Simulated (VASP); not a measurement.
# Mn (P6/mmm) in VASP: further runs

Runs on Mn. Level: r2SCAN. Tasks: single point.

Everything below comes from runs of VASP 6.6.1. Logs are shortened: lines on timing, memory, paths and dates and some standing lists are left out, and cuts for length are marked.

### 1 The cell of the first run

The structure is hexagonal, space group P6/mmm (No. 191). The conventional cell has a = 3.714 Å, b = 3.714 Å, c = 2.318 Å, α = 90.00°, β = 90.00°, γ = 120.00°. Mn (site symmetry 6/mmm) has 14 Mn at 2.32 to 2.44 Å within 3.1 Å. Within 2.8 Å of Mn (site symmetry -6m2) lie 11 Mn at 2.14 to 2.44 Å.

This isn't the form of Mn at room conditions, which is a 58-atom cubic cell.

### 2 Single point, r2SCAN (9.23 Å³/atom)

POSCAR reads:

```
Mn
1.0
    3.7136504642      0.0000000000      0.0000000000
   -1.8568252321      3.2161156427      0.0000000000
    0.0000000000      0.0000000000      2.3181732005
Mn
3
Direct
    0.0000000000      0.0000000000      0.0000000000
    0.3333333333      0.6666666667      0.5000000000
    0.6666666667      0.3333333333      0.5000000000
```

INCAR.step1 reads:

```
PREC = Accurate ; ENCUT = 520
ISMEAR = -1 ; SIGMA = 0.1
LREAL = F ; LASPH = T
NELM = 60 ; NBANDS = 26
GGA = PE ; ALGO = Normal
EDIFF = 1E-4 ; LWAVE = T
LCHARG = F
```

INCAR.step2 reads:

```
PREC = Accurate ; ENCUT = 520
EDIFF = 1E-6 ; ISMEAR = -1
SIGMA = 0.1 ; LREAL = F
LASPH = T ; NELM = 60
ALGO = Normal ; ISIF = 2
LWAVE = F ; LCHARG = F
METAGGA = R2SCAN ; LMIXTAU = T
NBANDS = 26 ; ISTART = 1
```

KPOINTS reads:

```
Automatic mesh
0
Gamma
  11 11 15
```

Potentials or basis: VASP PAW PBE potentials, release 64 (Mn_pv).

Run with:

```sh
> cat potpaw_PBE.64/Mn_pv/POTCAR > POTCAR
> cp INCAR.step1 INCAR
> mpirun -np 1 vasp_std > vasp.out
> cp INCAR.step2 INCAR
> mpirun -np 1 vasp_std > vasp.out
```

OUTCAR:

```text
PREC = Accurate
   ENCUT = 520
   EDIFF = 1E-6
   ISMEAR = -1
   LREAL = F
   LASPH = T
   NELM = 60
   ISIF = 2
   METAGGA = R2SCAN
   ISTART = 1

 ion  position               nearest neighbor table
   1  0.000  0.000  0.000-   2 2.44   3 2.44   2 2.44   3 2.44   2 2.44   2 2.44   3 2.44   3 2.44
                             3 2.44   3 2.44   2 2.44   2 2.44
   2  0.333  0.667  0.500-   3 2.14   3 2.14   3 2.14   1 2.44   1 2.44   1 2.44   1 2.44   1 2.44
                             1 2.44   3 3.16   3 3.16   3 3.16   3 3.16   3 3.16   3 3.16
   3  0.667  0.333  0.500-   2 2.14   2 2.14   2 2.14   1 2.44   1 2.44   1 2.44   1 2.44   1 2.44
                             1 2.44   2 3.16   2 3.16   2 3.16   2 3.16   2 3.16   2 3.16

  LATTYP: Found a hexagonal cell.
 ALAT       =     3.7136504642
 C/A-ratio  =     0.6242303154

  Lattice vectors:

 A1 = (   3.7136504642,   0.0000000000,   0.0000000000)
 A2 = (  -1.8568252321,   3.2161156427,   0.0000000000)
 A3 = (   0.0000000000,   0.0000000000,   2.3181732005)

Analysis of symmetry for initial positions (statically):
=====================================================================
 Subroutine PRICEL returns:
 Original cell was already a primitive cell.

 Routine SETGRP: Setting up the symmetry group for a
 hexagonal supercell.

 Subroutine GETGRP returns: Found 24 space group operations
 (whereof 24 operations were pure point group operations)
 out of a pool of 24 trial point group operations.

The static configuration has the point symmetry D_6h.

Analysis of symmetry for dynamics (positions and initial velocities):
=====================================================================
 Subroutine PRICEL returns:
 Original cell was already a primitive cell.

 Routine SETGRP: Setting up the symmetry group for a
 hexagonal supercell.

 Subroutine GETGRP returns: Found 24 space group operations
 (whereof 24 operations were pure point group operations)
 out of a pool of 24 trial point group operations.

The dynamic configuration has the point symmetry D_6h.

 Subroutine INISYM returns: Found 24 space group operations
 (whereof 24 operations are pure point group operations),
 and found     1 'primitive' translations

----------------------------------------------------------------------------------------

                                     Primitive cell

  volume of cell :      27.6872
[... 75 lines left out ...]
   total plane-waves  NPLWV =  14112
   dimension x,y,z NGX =    28 NGY =   28 NGZ =   18
   dimension x,y,z NGXF=    56 NGYF=   56 NGZF=   36
   ions per type =               3
   NGX,Y,Z   is equivalent  to a cutoff of  12.53, 12.53, 12.91 a.u.
   NGXF,Y,Z  is equivalent  to a cutoff of  25.07, 25.07, 25.82 a.u.
 SYSTEM =  unknown system
   PREC   = accura    normal or accurate (medium, high low for compatibility)
   ISTART =      1    job   : 0-new  1-cont  2-samecut
   ICHARG =      0    charge: 1-file 2-atom 10-const
   ISPIN  =      1    spin polarized calculation?
   LNONCOLLINEAR =      F non collinear calculations
   LSORBIT =      F    spin-orbit coupling
   LASPH  =      T    aspherical Exc in radial PAW
   ENCUT  =  520.0 eV  38.22 Ry    6.18 a.u.   6.90  6.90  4.31*2*pi/ulx,y,z
   NELM   =     60;   NELMIN=  2; NELMDL=  0     # of ELM steps
   EDIFF  = 0.1E-05   stopping-criterion for ELM
   LREAL  =      F    real-space projection
[... 7 lines left out ...]
   TEBEG  =    0.0;   TEEND  =   0.0 temperature during run
   PSTRESS=    0.0 pullay stress
   NELECT =      39.0000    total number of electrons
   NUPDOWN=      -1.0000    fix difference up-down
   EMIN   =  10.00;   EMAX   =-10.00  energy-range for DOS
   EFERMI =   0.00;   METHOD = LEGACY
   ISMEAR =    -1;   SIGMA  =   0.10  broadening in eV -4-tet -1-fermi 0-gaus
   EFERMI_NEDOS =   21; number of points for ismear=-14 and -15
   IALGO  =     38    algorithm
   IMIX   =      4    mixing-type and parameters
     AMIX     =   0.40;   BMIX     =  1.00
     AMIX_MAG =   1.60;   BMIX_MAG =  1.00
  volume/ion in A,a.u.               =       9.23        62.28
  Fermi-wavevector in a.u.,A,eV,Ry     =   1.835144  3.467920 45.821075  3.367754
  Thomas-Fermi vector in A             =   2.888610
   LORBIT       =      0    0 simple, 1 ext, 2 COOP (PROOUT), +10 PAW based schemes
   METAGGA = R2SCAN    functional components
   LHFCALC =     F    Hartree Fock is set to
   AEXX    =    0.0000 exact exchange contribution
   IVDW    =     0    specifies the selected vdW correction
   LEPSILON=     F    determine dielectric tensor
   LRPA    =     F    only Hartree local field effects (RPA)
 non-spin polarized calculation
  energy-cutoff  :      520.00
  volume of cell :       27.69
 maximum number of plane-waves:       759
 NGX is ok and might be reduce to    28
   NGX = 13   NGY = 13   NGZ =  9

 number of electron      38.9999982 magnetization

 Free energy of the ion-electron system (eV)
  ---------------------------------------------------
  ext. energy  EPLUGINS =         0.00000000
  ---------------------------------------------------
  free energy    TOTEN  =       -42.21264752 eV

  energy without entropy =      -42.12545768  energy(sigma->0) =      -42.16905260

 E-fermi :  12.6605     XC(G=0): -16.4638

 val. band max:       12.6574108195   @ k =   0.0000   0.0000   0.1333
 cond. band min:      12.6622136677   @ k =   0.2727   0.1818   0.4000
 fundamental gap:      0.0048028481
 Fermi energy:        12.6604881501

 k-point     1 :       0.0000    0.0000    0.0000
  band No.  band energies     occupation
      1     -37.6886      2.00000
      2     -37.6886      2.00000
      3     -37.1773      2.00000
      4     -37.1772      2.00000
      5     -36.9056      2.00000
      6     -36.6037      2.00000
[... 685 lines left out ...]
     25      15.0279      0.00000
     26      18.4124      0.00000

 [... further k-points ...]
[... 5 lines left out ...]
  --------------------------------------------------------------------------------------
  -------------------------------------------------------------------------------------
  Total        8.9808558      8.9808558      8.6264788      0.0000000      0.0000000      0.0000000
  in kB      519.6964415    519.6964415    499.1896561      0.0000000      0.0000000      0.0000000
  external PRESSURE =     512.8608463 kB  Pullay stress =       0.0000000 kB

 VOLUME and BASIS-vectors are now :
 -----------------------------------------------------------------------------
  energy-cutoff  :      520.00
  volume of cell :       27.69
      direct lattice vectors                 reciprocal lattice vectors
     3.713650464  0.000000000  0.000000000     0.269276823  0.155467046  0.000000000
    -1.856825232  3.216115643  0.000000000     0.000000000  0.310934093  0.000000000
     0.000000000  0.000000000  2.318173200     0.000000000  0.000000000  0.431374153

 POSITION                                       TOTAL-FORCE (eV/Angst)
 -----------------------------------------------------------------------------------
      0.00000      0.00000      0.00000         0.000000      0.000000     -0.000000
     -0.00000      2.14408      1.15909         0.000000      0.000000     -0.000000
      1.85683      1.07204      1.15909        -0.000000      0.000000      0.000000
 -----------------------------------------------------------------------------------
    total drift:                               -0.000000      0.000000     -0.000000

  FREE ENERGIE OF THE ION-ELECTRON SYSTEM (eV)
  ---------------------------------------------------
  free  energy   TOTEN  =       -42.2126475197 eV

  energy  without entropy=      -42.1254576843  energy(sigma->0) =      -42.16905260
```

OSZICAR.step1:

```text
N       E                     dE             d eps       ncg     rms          rms(c)
DAV:   1     0.425545995226E+03    0.42555E+03   -0.22166E+04  7000   0.213E+03
DAV:   2    -0.634875938649E+01   -0.43189E+03   -0.42081E+03  6720   0.557E+02
DAV:   3    -0.296195317580E+02   -0.23271E+02   -0.22554E+02  6922   0.147E+02
DAV:   4    -0.300705327103E+02   -0.45100E+00   -0.44897E+00  7224   0.213E+01
DAV:   5    -0.300783994648E+02   -0.78668E-02   -0.78660E-02  6974   0.290E+00    0.272E+01
DAV:   6    -0.263632876803E+02    0.37151E+01   -0.25106E+01  6872   0.538E+01    0.782E+00
DAV:   7    -0.312259011221E+02   -0.48626E+01   -0.38006E+01  8098   0.738E+01    0.299E+01
DAV:   8    -0.260069392401E+02    0.52190E+01   -0.28804E+01  7704   0.328E+01    0.177E+00
DAV:   9    -0.260043433457E+02    0.25959E-02   -0.29236E-01  6844   0.468E+00    0.120E+00
DAV:  10    -0.259922706121E+02    0.12073E-01   -0.37345E-02  7108   0.180E+00    0.349E-01
DAV:  11    -0.259915830759E+02    0.68754E-03   -0.56512E-03  6794   0.904E-01    0.624E-02
DAV:  12    -0.259915550555E+02    0.28020E-04   -0.13419E-04  3702   0.163E-01
   1 F= -.25991555E+02 E0= -.25947485E+02  d E =-.881401E-01
```

It took 7.8 min on 1 thread of Intel Xeon 8259CL, shared host; peak memory 0.19 GiB.

Results:

| Quantity | Value |
| --- | --- |
| Free energy | -42.2126 eV |
| Pressure | 51.3 GPa |
| Band gap on the k mesh | zero (an odd number of electrons rules out a gap without spin polarisation) |

Stress tensor (GPa, compression positive):
```
51.97  0.00  0.00
 0.00 51.97  0.00
 0.00  0.00 49.92
```

Levels at points of the mesh, in eV from the Fermi level:
| k point | band 15 | band 16 | band 17 | band 18 | band 19 | band 20 | band 21 | band 22 | band 23 | band 24 |
| --- | --- | --- | --- | --- | --- | --- | --- | --- | --- | --- |
| (0.00, 0.00, 0.00) | -2.79 | -2.22 | -1.50 | -0.74 | -0.74 | -0.04 | -0.04 | 0.05 | 0.05 | 2.55 |

Caveat: the cell stands under pressure; the PAW data sets were made with another functional, which shifts forces and pressure a little; the run has no spin polarisation. Spin polarisation is off, so any magnetic state and its effect on volume and gap are missing.

### 3 Single point, r2SCAN (9.65 Å³/atom)

This run uses another cell than the first one, of 9.65 Å³/atom.

POSCAR reads:

```
Mn
1.0
    3.7690862559      0.0000000000      0.0000000000
   -1.8845431279      3.2641244467      0.0000000000
    0.0000000000      0.0000000000      2.3527779023
Mn
3
Direct
    0.0000000000      0.0000000000      0.0000000000
    0.3333333333      0.6666666667      0.5000000000
    0.6666666667      0.3333333333      0.5000000000
```

INCAR.step1 reads:

```
SYSTEM = Mn
PREC = Accurate ; ENCUT = 520
ISMEAR = -1 ; SIGMA = 0.1
LREAL = .FALSE. ; LASPH = .TRUE.
NELM = 100 ; NBANDS = 26
GGA = PE ; ALGO = Normal
EDIFF = 1E-4 ; LWAVE = .TRUE.
LCHARG = .FALSE.
```

INCAR.step2 reads:

```
SYSTEM = Mn
PREC = Accurate ; ENCUT = 520
EDIFF = 1E-7 ; ISMEAR = -1
SIGMA = 0.1 ; LREAL = .FALSE.
LASPH = .TRUE. ; NELM = 100
ALGO = Normal ; ISIF = 2
LWAVE = .FALSE. ; LCHARG = .TRUE.
METAGGA = R2SCAN ; LMIXTAU = .TRUE.
LELF = .TRUE. ; LVHAR = .TRUE.
NBANDS = 26 ; ISTART = 1
```

KPOINTS reads:

```
regular mesh
0
G
  11 11 15
  0 0 0
```

Potentials or basis: VASP PAW PBE potentials, release 64 (Mn_pv).

Run with:

```sh
> cat potpaw_PBE.64/Mn_pv/POTCAR > POTCAR
> cp INCAR.step1 INCAR
> mpirun -np 1 vasp_std > vasp.out
> cp INCAR.step2 INCAR
> mpirun -np 1 vasp_std > vasp.out
```

Wall time 7.1 min (1 thread of Intel Xeon 8259CL, shared host); peak memory 0.19 GiB.

It converged, with:

```
Free energy            : -42.5319 eV
Pressure               : 30.5 GPa
Band gap on the k mesh : zero (an odd number of electrons rules out a gap without spin polarisation)
```

Stress tensor (GPa, compression positive):
```
30.80  0.00  0.00
 0.00 30.80  0.00
 0.00  0.00 29.91
```

Levels at points of the mesh, in eV from the Fermi level:
```csv
k point,band 17,band 18,band 19,band 20,band 21,band 22
"(0.00, 0.00, 0.00)",-1.41,-0.68,-0.68,-0.02,-0.02,0.06
```

Caveat: the cell stands under pressure; the PAW data sets were made with another functional, which shifts forces and pressure a little; the run has no spin polarisation.

[end of part 1 of 2]
